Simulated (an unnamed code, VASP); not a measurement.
**SnO in VASP and in the unnamed code**

The input POSCAR:

```
SnO
1.0
    3.8305139423      0.0000000000      0.0000000000
    0.0000000000      3.8305139423      0.0000000000
    0.0000000000      0.0000000000      4.7345952917
Sn O
2 2
Direct
    0.0000000000      0.5000000000      0.2393530025
    0.5000000000      0.0000000000      0.7606469975
    0.5000000000      0.5000000000      0.0000000000
    0.0000000000      0.0000000000      0.0000000000
```

INCAR.step1

```
PREC = Accurate
ENCUT = 520
ISMEAR = -1
SIGMA = 0.02
LREAL = False
LASPH = True
NELM = 80
NBANDS = 28
GGA = PE
ALGO = Normal
EDIFF = 1E-4
LWAVE = True
LCHARG = False
```

Contents of INCAR.step2:

```
PREC = Accurate
ENCUT = 520
EDIFF = 1E-7
ISMEAR = -1
SIGMA = 0.02
LREAL = False
LASPH = True
NELM = 80
ALGO = Normal
ISIF = 2
LWAVE = False
LCHARG = False
METAGGA = R2SCAN
LMIXTAU = True
NBANDS = 28
ISTART = 1
```

KPOINTS

```
regular mesh
0
Gamma
  6 6 6
```

Input for the unnamed code:

```yaml
crystal:
  lattice:
    - [3.8305139423, 0.0, 0.0]
    - [0.0, 3.8305139423, 0.0]
    - [0.0, 0.0, 4.7345952917]
  atoms:
    - { symbol: Sn, position: [0.0, 0.5, 0.2393530025] }
    - { symbol: Sn, position: [0.5, 0.0, 0.7606469975] }
    - { symbol: O, position: [0.5, 0.5, 0.0] }
    - { symbol: O, position: [0.0, 0.0, 0.0] }
kpoints:
  mp_grid: { grid: [6, 6, 6] }
  band_path:
    path:
      - [0.0, 0.0, 0.0]
      - [0.0, 0.5, 0.0]
      - [0.5, 0.5, 0.0]
      - [0.0, 0.0, 0.5]
      - [0.0, 0.5, 0.5]
      - [0.5, 0.5, 0.5]
      - [-0.078125, -0.078125, 0.0]
    npoints: 1
hamiltonian:
  xc: r2scan
scf:
  occupations: { method: fermi_dirac, width: 0.02 }
  n_extra_bands: 5
output:
  forces: true
  stress: true
  eigenvalues: true
```

Change from the starting cell: epitaxial_xy strain +1.0%.

Alike in both runs: task single point; functional r2SCAN; k mesh 6 × 6 × 6; occupations fermi-dirac, width 0.02 eV; no spin polarisation.

```csv
,VASP,unnamed code
version,VASP 6.6.1,unnamed code
potentials or method,"VASP PAW PBE potentials, release 64 (Sn_d, O)","plane waves, PAW"
plane-wave cutoff (eV),520,500
valence electrons in the cell,40,40
```

```tsv
	VASP	unnamed code	unnamed code less VASP
pressure (GPa)	0.5	0.0	-0.58
traceless stress, the component that is largest in VASP (GPa)	1.16	1.22	+0.054
rms of the force components (eV/Å)	0.052	0.007	-0.0456
```

VASP's potentials were made for PBE, not for r2SCAN. Atom by atom the forces differ by 0.059 eV/Å (rms over components).

Run times:

- unnamed code: 4.7 s of wall time on 2 threads of an AMD EPYC 7R13 (Zen 3), started by `dft run input.yaml --threads 2 --pin off --max-ram 29491MiB --backend cpu --events-out ev --progress --plain --runs-dir out`.

Each run was timed once on a host shared with other jobs, which can slow it. A time includes anything else that the run computed. The unnamed code was a development build.
